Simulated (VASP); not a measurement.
**ScAlN2: single point with PBE**

The system is ScAlN2.

```
Al Sc N
1.0
     3.32230    0.00000    0.00000
    -1.66115    2.87719    0.00000
     0.00000    0.00000    5.16664
Al Sc N
1 1 2
Cartesian
  0.0000 1.9181 -0.0052
  1.6611 0.9591 2.5094
  0.0000 1.9181 1.8706
  1.6611 0.9591 4.6667
```

| Property | Result |
| --- | --- |
| Program | VASP 6.6.1 |
| Task | single point |
| Functional | PBE |
| Potentials or basis | VASP PAW PBE potentials, release 64 (Al, Sc_sv, N) |
| Cutoff | 600 eV |
| k mesh | 6 × 6 × 2 |
| Occupations | gaussian, width 0.01 eV |
| Spin | no spin polarisation |
| Dipole correction | no |
| Further INCAR settings | ALGO = Normal; EDIFF = 1e-06; NBANDS = 20 |

```
Pressure               : 3.2 GPa
Largest force          : 0.146 eV/Å
Band gap on the k mesh : 3.19 eV
```

Forces in eV/Å, atoms in the order of the input:
```
Al   0.000  0.000 -0.136
Sc   0.000  0.000  0.146
N    0.000  0.000  0.004
N    0.000  0.000 -0.013
```

Stress tensor (GPa, compression positive):
```
2.96 0.00 0.00
0.00 2.96 0.00
0.00 0.00 3.64
```

Levels at points of the mesh, in eV from the valence-band top:
```tsv
k point	band 10	band 11	band 12	band 13	band 14	band 15
(0.00, 0.00, 0.00)	-0.59	-0.59	-0.32	3.27	5.01	5.01
(0.50, 0.00, 0.00)	-1.48	-0.55	-0.25	3.67	4.89	5.56
(0.00, 0.00, 0.50)	-1.41	-0.59	-0.59	4.86	5.35	5.35
(0.50, 0.00, 0.50)	-1.70	-0.26	-0.23	3.78	4.80	5.59
```

It took 15 s on 1 thread of AMD EPYC 7R13 Processor (Zen 3), on a shared host, peak memory 0.15 GiB.

Caveat: the k points lie up to 0.61 Å⁻¹ apart. A k mesh can miss the band edges.
